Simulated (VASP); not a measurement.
# ZnS (F-43m) in VASP: single point with B3LYP

Aim: the single point of ZnS with B3LYP.

Everything below comes from runs of VASP 6.6.1. Logs are shortened: lines on timing, memory, paths and dates and some standing lists are left out, and cuts for length are marked.

## 1. The cell of the first run

It takes space group F-43m (No. 216, cubic). Conventional cell: a = 5.404 Å, b = 5.404 Å, c = 5.404 Å, α = 90.00°, β = 90.00°, γ = 90.00°. Zn (site symmetry -43m) has 4 S at 2.34 Å within 3.1 Å. Within 3.1 Å of S (site symmetry -43m) lie 4 Zn at 2.34 Å.

## 2. Single point, B3LYP

File POSCAR:

```
ZnS
1.0
    0.0000000000      2.7020000000      2.7020000000
    2.7020000000      0.0000000000      2.7020000000
    2.7020000000      2.7020000000      0.0000000000
Zn S
1 1
Direct
    0.2500000000      0.2500000000      0.2500000000
    0.0000000000      0.0000000000      0.0000000000
```

File INCAR.step1:

```
PREC = Accurate ; ENCUT = 400
EDIFF = 1E-5 ; ISMEAR = 0
SIGMA = 0.01 ; LREAL = False
LASPH = True ; NELM = 120
ALGO = Normal ; ISIF = 2
LWAVE = True ; NBANDS = 16
GGA = PE ; GGA_COMPAT = False
```

File INCAR.step2:

```
PREC = Accurate ; ENCUT = 400
EDIFF = 1E-6 ; ISMEAR = 0
SIGMA = 0.01 ; LREAL = False
LASPH = True ; NELM = 120
ALGO = Normal ; ISIF = 2
LWAVE = False ; LCHARG = True
GGA = B3 ; LHFCALC = True
AEXX = 0.2 ; AGGAX = 0.72
AGGAC = 0.81 ; ALDAC = 0.19
PRECFOCK = Normal ; LELF = True
LVHAR = True ; NBANDS = 16
ISTART = 1 ; GGA_COMPAT = False
```

File KPOINTS:

```
Automatic mesh
0
Gamma
  4 4 4
```

Potentials or basis: VASP PAW PBE potentials, release 64 (Zn, S).

Run with:

```
$ cat potpaw_PBE.64/Zn/POTCAR potpaw_PBE.64/S/POTCAR > POTCAR
$ cp INCAR.step1 INCAR
$ mpirun -np 1 vasp_std > vasp.out
$ cp INCAR.step2 INCAR
$ mpirun -np 1 vasp_std > vasp.out
```

OUTCAR:

```text
PREC = Accurate
   ENCUT = 400
   EDIFF = 1E-6
   ISMEAR = 0
   LREAL = False
   LASPH = True
   NELM = 120
   ISIF = 2
   GGA = B3
   LHFCALC = True
   AEXX = 0.2
   PRECFOCK = Normal
   ISTART = 1

 ion  position               nearest neighbor table
   1  0.250  0.250  0.250-   2 2.34   2 2.34   2 2.34   2 2.34
   2  0.000  0.000  0.000-   1 2.34   1 2.34   1 2.34   1 2.34

  LATTYP: Found a face centered cubic cell.
 ALAT       =     5.4040000000

  Lattice vectors:

 A1 = (   0.0000000000,   2.7020000000,   2.7020000000)
 A2 = (   2.7020000000,   0.0000000000,   2.7020000000)
 A3 = (   2.7020000000,   2.7020000000,   0.0000000000)

Analysis of symmetry for initial positions (statically):
=====================================================================
 Subroutine PRICEL returns:
 Original cell was already a primitive cell.

 Routine SETGRP: Setting up the symmetry group for a
 face centered cubic supercell.

 Subroutine GETGRP returns: Found 24 space group operations
 (whereof 24 operations were pure point group operations)
 out of a pool of 48 trial point group operations.

The static configuration has the point symmetry T_d .

Analysis of symmetry for dynamics (positions and initial velocities):
=====================================================================
 Subroutine PRICEL returns:
 Original cell was already a primitive cell.

 Routine SETGRP: Setting up the symmetry group for a
 face centered cubic supercell.

 Subroutine GETGRP returns: Found 24 space group operations
 (whereof 24 operations were pure point group operations)
 out of a pool of 48 trial point group operations.

The dynamic configuration has the point symmetry T_d .

 Subroutine INISYM returns: Found 24 space group operations
 (whereof 24 operations are pure point group operations),
 and found     1 'primitive' translations

----------------------------------------------------------------------------------------

                                     Primitive cell

  volume of cell :      39.4535

  direct lattice vectors                    reciprocal lattice vectors
     0.000000000  2.702000000  2.702000000    -0.185048113  0.185048113  0.185048113
     2.702000000  0.000000000  2.702000000     0.185048113 -0.185048113  0.185048113
     2.702000000  2.702000000  0.000000000     0.185048113  0.185048113 -0.185048113

  length of vectors
     3.821205046  3.821205046  3.821205046     0.320512733  0.320512733  0.320512733

  position of ions in fractional coordinates (direct lattice)
     0.250000000  0.250000000  0.250000000
     0.000000000  0.000000000  0.000000000

  ion indices of the primitive-cell ions
   primitive index   ion index
                 1           1
                 2           2

----------------------------------------------------------------------------------------

 KPOINTS: Automatic mesh

Automatic generation of k-mesh.
 Grid dimensions read from file:
 generate k-points for:    4    4    4

 Generating k-lattice:

  Cartesian coordinates                     Fractional coordinates (reciprocal lattice)
    -0.046262028  0.046262028  0.046262028     0.250000000  0.000000000  0.000000000
     0.046262028 -0.046262028  0.046262028     0.000000000  0.250000000  0.000000000
     0.046262028  0.046262028 -0.046262028     0.000000000  0.000000000  0.250000000

  Length of vectors
     0.080128183  0.080128183  0.080128183

  Shift w.r.t. Gamma in fractional coordinates (k-lattice)
     0.000000000  0.000000000  0.000000000

 Subroutine IBZKPT returns following result:
 ===========================================

 Found      8 irreducible k-points:

 Following reciprocal coordinates:
            Coordinates               Weight
  0.000000  0.000000  0.000000      1.000000
  0.250000  0.000000  0.000000      8.000000
  0.500000  0.000000  0.000000      4.000000
  0.250000  0.250000  0.000000      6.000000
  0.500000  0.250000  0.000000     24.000000
 -0.250000  0.250000  0.000000     12.000000
  0.500000  0.500000  0.000000      3.000000
 -0.250000  0.500000  0.250000      6.000000
   k-points           NKPTS =      8   k-points in BZ     NKDIM =     64   number of bands    NBANDS=     16
   number of dos      NEDOS =    301   number of ions     NIONS =      2
   total plane-waves  NPLWV =  21952
   dimension x,y,z NGX =    28 NGY =   28 NGZ =   28
   dimension x,y,z NGXF=    56 NGYF=   56 NGZF=   56
   ions per type =               1   1
   NGX,Y,Z   is equivalent  to a cutoff of  12.18, 12.18, 12.18 a.u.
   NGXF,Y,Z  is equivalent  to a cutoff of  24.36, 24.36, 24.36 a.u.
 SYSTEM =  unknown system
   PREC   = accura    normal or accurate (medium, high low for compatibility)
   ISTART =      1    job   : 0-new  1-cont  2-samecut
   ICHARG =      0    charge: 1-file 2-atom 10-const
   ISPIN  =      1    spin polarized calculation?
   LNONCOLLINEAR =      F non collinear calculations
   LSORBIT =      F    spin-orbit coupling
   LASPH  =      T    aspherical Exc in radial PAW
   ENCUT  =  400.0 eV  29.40 Ry    5.42 a.u.   6.23  6.23  6.23*2*pi/ulx,y,z
   NELM   =    120;   NELMIN=  2; NELMDL=  0     # of ELM steps
   EDIFF  = 0.1E-05   stopping-criterion for ELM
   LREAL  =      F    real-space projection
   EDIFFG = 0.1E-04   stopping-criterion for IOM
   NSW    =      0    number of steps for IOM
   IBRION =     -1    ionic relax: 0-MD 1-quasi-New 2-CG
   NFREE  =      0    steps in history (QN), initial steepest desc. (CG)
   ISIF   =      2    stress and relaxation
   ISYM   =      3    0-nonsym 1-usesym 2-fastsym
   POTIM  = 0.5000    time-step for ionic-motion
   TEBEG  =    0.0;   TEEND  =   0.0 temperature during run
   PSTRESS=    0.0 pullay stress
   NELECT =      18.0000    total number of electrons
   NUPDOWN=      -1.0000    fix difference up-down
   EMIN   =  10.00;   EMAX   =-10.00  energy-range for DOS
   EFERMI =   0.00;   METHOD = LEGACY
   ISMEAR =     0;   SIGMA  =   0.01  broadening in eV -4-tet -1-fermi 0-gaus
   EFERMI_NEDOS =   21; number of points for ismear=-14 and -15
   IALGO  =     38    algorithm
   IMIX   =      1    mixing-type and parameters
     AMIX     =   0.40;   BMIX     =  1.00
     AMIX_MAG =   1.60;   BMIX_MAG =  1.00
  volume/ion in A,a.u.               =      19.73       133.12
  Fermi-wavevector in a.u.,A,eV,Ry     =   1.260290  2.381602 21.610537  1.588330
  Thomas-Fermi vector in A             =   2.393807
   LORBIT       =      0    0 simple, 1 ext, 2 COOP (PROOUT), +10 PAW based schemes
   GGA     = B3    functional components
   LHFCALC =     T    Hartree Fock is set to
   PRECFOCK=normal    Normal, Fast or Accurate (Low or Medium for compatibility)
   ENCUT4O =  -1.0   cutoff for four orbital integrals eV
   NKREDX  =     1    reduce k-point grid by
   NKREDY  =     1    reduce k-point grid by
   NKREDZ  =     1    reduce k-point grid by
   AEXX    =    0.2000 exact exchange contribution
   HFSCREEN=    0.0000 screening length (either q_TF or 0.3 A-1)
   HFSCREENC=   0.0000 screening length for correlation (either q_TF or 0.3 A-1)
   ENCUTFOCK=  -1.0 apply spherical cutoff to Coloumb kernel
   IVDW    =     0    specifies the selected vdW correction
   LEPSILON=     F    determine dielectric tensor
   LRPA    =     F    only Hartree local field effects (RPA)
 non-spin polarized calculation
 Gauss-broadening in eV      SIGMA  =   0.01
  energy-cutoff  :      400.00
  volume of cell :       39.45
 maximum number of plane-waves:       725
 NGX is ok and might be reduce to    28

 number of electron      18.0000000 magnetization

 Free energy of the ion-electron system (eV)
  ---------------------------------------------------
  ext. energy  EPLUGINS =         0.00000000
  ---------------------------------------------------
  free energy    TOTEN  =        -7.60576724 eV

  energy without entropy =       -7.60576724  energy(sigma->0) =       -7.60576724

 E-fermi :   1.4621     XC(G=0):  -7.6895

 val. band max:        1.3980989872   @ k =   0.0000   0.0000   0.0000
 cond. band min:       5.0859360783   @ k =   0.0000   0.0000   0.0000
 fundamental gap:      3.6878370910
 Fermi energy:         1.4621400130

 k-point     1 :       0.0000    0.0000    0.0000
  band No.  band energies     occupation
      1     -12.6839      2.00000
      2      -6.2944      2.00000
      3      -6.2944      2.00000
      4      -6.2944      2.00000
      5      -5.8548      2.00000
      6      -5.8548      2.00000
[... 8 lines left out ...]
     15      15.0479      0.00000
     16      15.1696      0.00000

 k-point     2 :       0.2500    0.0000    0.0000
  band No.  band energies     occupation
      1     -12.2414      2.00000
      2      -6.2321      2.00000
      3      -6.2321      2.00000
      4      -6.1801      2.00000
      5      -5.8537      2.00000
      6      -5.8537      2.00000
[... 8 lines left out ...]
     15      14.2015      0.00000
     16      15.4364      0.00000

 k-point     3 :       0.5000    0.0000    0.0000
  band No.  band energies     occupation
      1     -11.7194      2.00000
      2      -6.1876      2.00000
      3      -6.1876      2.00000
      4      -5.8299      2.00000
      5      -5.8299      2.00000
      6      -5.6234      2.00000
[... 8 lines left out ...]
     15      16.8089      0.00000
     16      16.8089      0.00000

 k-point     4 :       0.2500    0.2500    0.0000
  band No.  band energies     occupation
      1     -12.0936      2.00000
      2      -6.2576      2.00000
      3      -6.1588      2.00000
      4      -6.1588      2.00000
      5      -5.8850      2.00000
      6      -5.8215      2.00000
[... 8 lines left out ...]
     15      15.8652      0.00000
     16      19.2364      0.00000

 k-point     5 :       0.5000    0.2500    0.0000
  band No.  band energies     occupation
      1     -11.5706      2.00000
      2      -6.1677      2.00000
      3      -6.0876      2.00000
      4      -5.9646      2.00000
      5      -5.8173      2.00000
      6      -5.6248      2.00000
[... 8 lines left out ...]
     15      16.9327      0.00000
     16      18.2981      0.00000

 k-point     6 :      -0.2500    0.2500    0.0000
  band No.  band energies     occupation
      1     -11.7454      2.00000
      2      -6.1685      2.00000
      3      -6.1499      2.00000
      4      -5.9433      2.00000
      5      -5.8690      2.00000
      6      -5.7592      2.00000
[... 8 lines left out ...]
     15      16.6063      0.00000
     16      18.0797      0.00000

 k-point     7 :       0.5000    0.5000    0.0000
  band No.  band energies     occupation
      1     -11.3982      2.00000
      2      -6.1870      2.00000
      3      -5.9895      2.00000
      4      -5.9895      2.00000
      5      -5.7883      2.00000
      6      -5.5852      2.00000
[... 8 lines left out ...]
     15      17.1289      0.00000
     16      17.9121      0.00000

 k-point     8 :      -0.2500    0.5000    0.2500
  band No.  band energies     occupation
      1     -11.3940      2.00000
      2      -6.1269      2.00000
      3      -6.0573      2.00000
      4      -5.8975      2.00000
      5      -5.8718      2.00000
      6      -5.4196      2.00000
[... 8 lines left out ...]
     15      17.3735      0.00000
     16      18.2086      0.00000

------------------------ aborting loop because EDIFF is reached ----------------------------------------

  FORCE on cell =-STRESS in cart. coord.  units (eV):
  Direction    XX          YY          ZZ          XY          YZ          ZX
  --------------------------------------------------------------------------------------
  -------------------------------------------------------------------------------------
  Total        0.8091346      0.8091346      0.8091346      0.0000000      0.0000000      0.0000000
  in kB       32.8583158     32.8583158     32.8583158      0.0000000      0.0000000      0.0000000
  external PRESSURE =      32.8583158 kB  Pullay stress =       0.0000000 kB

 VOLUME and BASIS-vectors are now :
 -----------------------------------------------------------------------------
  energy-cutoff  :      400.00
  volume of cell :       39.45
      direct lattice vectors                 reciprocal lattice vectors
     0.000000000  2.702000000  2.702000000    -0.185048113  0.185048113  0.185048113
     2.702000000  0.000000000  2.702000000     0.185048113 -0.185048113  0.185048113
     2.702000000  2.702000000  0.000000000     0.185048113  0.185048113 -0.185048113

 POSITION                                       TOTAL-FORCE (eV/Angst)
 -----------------------------------------------------------------------------------
      1.35100      1.35100      1.35100        -0.000000     -0.000000     -0.000000
      0.00000      0.00000      0.00000         0.000000      0.000000      0.000000
 -----------------------------------------------------------------------------------
    total drift:                               -0.000861     -0.000593     -0.000414

  FREE ENERGIE OF THE ION-ELECTRON SYSTEM (eV)
  ---------------------------------------------------
  free  energy   TOTEN  =        -7.6057672357 eV

  energy  without entropy=       -7.6057672357  energy(sigma->0) =       -7.60576724
```

Wall time 2.7 min (1 thread of Intel Xeon (Emerald Rapids), shared host); peak memory 0.16 GiB.

What came out:

```yaml
Free_energy: -7.6058 eV
Pressure: 3.3 GPa
Band_gap_on_the_k_mesh: 3.69 eV
```

Levels at points of the mesh, in eV from the valence-band top:
| k point | band 7 | band 8 | band 9 | band 10 | band 11 | band 12 |
| --- | --- | --- | --- | --- | --- | --- |
| (0.00, 0.00, 0.00) | 0.00 | 0.00 | 0.00 | 3.69 | 8.08 | 8.08 |
| (0.50, 0.00, 0.00) | -5.52 | -0.90 | -0.90 | 4.91 | 8.62 | 8.62 |
| (0.50, 0.50, 0.00) | -4.95 | -2.30 | -2.30 | 4.92 | 5.67 | 12.89 |

Caveat: the k points lie up to 0.50 Å⁻¹ apart; the PAW data sets were made with another functional, which shifts forces and pressure a little.
